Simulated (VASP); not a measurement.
Write the native input for VASP 6.6.1 that does the following.

```yaml
Task: single point
Functional: PBE
Potentials_or_basis: VASP PAW PBE potentials, release 64 (C)
Cutoff: 520 eV
k_mesh: 1 × 1 × 43
Occupations: gaussian, width 0.05 eV
Spin: collinear spin
Starting_moments: "[0.5, 0.5] μB"
Dipole_correction: no
Further_INCAR_settings: ALGO = Normal; EDIFF = 1e-06; NBANDS = 15
```

The structure of C lies in POSCAR:

```
C
1.0
   10.3000000000      0.0000000000      0.0000000000
    0.0000000000      9.3000000000      0.0000000000
    0.0000000000      0.0000000000      1.2826815913
C
2
Direct
    0.3224226586      0.5000000000      0.0000000000
    0.6775773414      0.5000000000      0.5000000000
```

One way to write it, as run:

INCAR

```
PREC = Accurate ; ENCUT = 520
EDIFF = 1E-6 ; ISMEAR = 0
SIGMA = 0.05 ; LREAL = False
LASPH = True ; NELM = 150
ALGO = Normal ; ISIF = 2
LWAVE = False ; LCHARG = True
ISPIN = 2 ; MAGMOM = 0.5 0.5
LORBIT = 11 ; GGA = PE
LELF = True ; LVHAR = True
NBANDS = 15
```

KPOINTS

```
regular mesh
0
Gamma
  1 1 43
```

Potentials or basis: VASP PAW PBE potentials, release 64 (C).

The run is started by

```bash
$ cat potpaw_PBE.64/C/POTCAR > POTCAR
$ mpirun -np 1 vasp_std > vasp.out
```

Results of the run:

```yaml
Band_gap_on_the_k_mesh: zero (filled and empty bands overlap)
Net_moment: 0.00 μB per cell
Valence_electrons_inside_the_program's_atomic_spheres: C 2.68
```

It took 2.5 min on 1 thread of Intel Xeon 8259CL, on a shared host, peak memory 0.28 GiB.
